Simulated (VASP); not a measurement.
Set up this calculation in VASP 6.6.1, as the native input.

- Task: single point
- Functional: PBEsol
- Potentials or basis: VASP PAW PBE potentials, release 64 (Sr_sv)
- Cutoff: 520 eV
- k mesh: 14 × 14 × 13
- Occupations: fermi-dirac, width 0.05 eV
- Spin: no spin polarisation
- Dipole correction: no
- Further INCAR settings: ALGO = Normal; EDIFF = 1e-06; NBANDS = 11

The structure of Sr lies in POSCAR:

```
Sr
1.0
    3.1886456392      0.0000000000      0.0000000000
   -1.5943228196      2.7614481272      0.0000000000
    0.0000000000      0.0000000000      2.8883489208
Sr
1
Direct
    0.0000000000      0.0000000000      0.0000000000
```

This isn't the form of Sr at room conditions, which is fcc.

The input as run:

INCAR

```
SYSTEM = Sr
PREC = Accurate
ENCUT = 520
EDIFF = 1E-6
ISMEAR = -1
SIGMA = 0.05
LREAL = .False.
LASPH = .True.
NELM = 60
ALGO = Normal
ISIF = 2
LWAVE = .False.
LCHARG = .False.
GGA = PS
NBANDS = 11
```

KPOINTS

```
regular mesh
0
Gamma
  14 14 13
  0 0 0
```

Potentials or basis: VASP PAW PBE potentials, release 64 (Sr_sv).

Launch:

```sh
$ cat potpaw_PBE.64/Sr_sv/POTCAR > POTCAR
$ mpirun -np 1 vasp_std > vasp.out
```

Results of the run:

```yaml
Pressure: 23.5 GPa
Band_gap_on_the_k_mesh: zero (bands 5 and 6 overlap by 1.14 eV)
```

Caveat: the cell stands under pressure; the PAW data sets were made with another functional, which shifts forces and pressure a little.

It took 27 s on 1 thread of Intel Xeon 8481C, with other jobs on the host, peak memory 0.17 GiB.
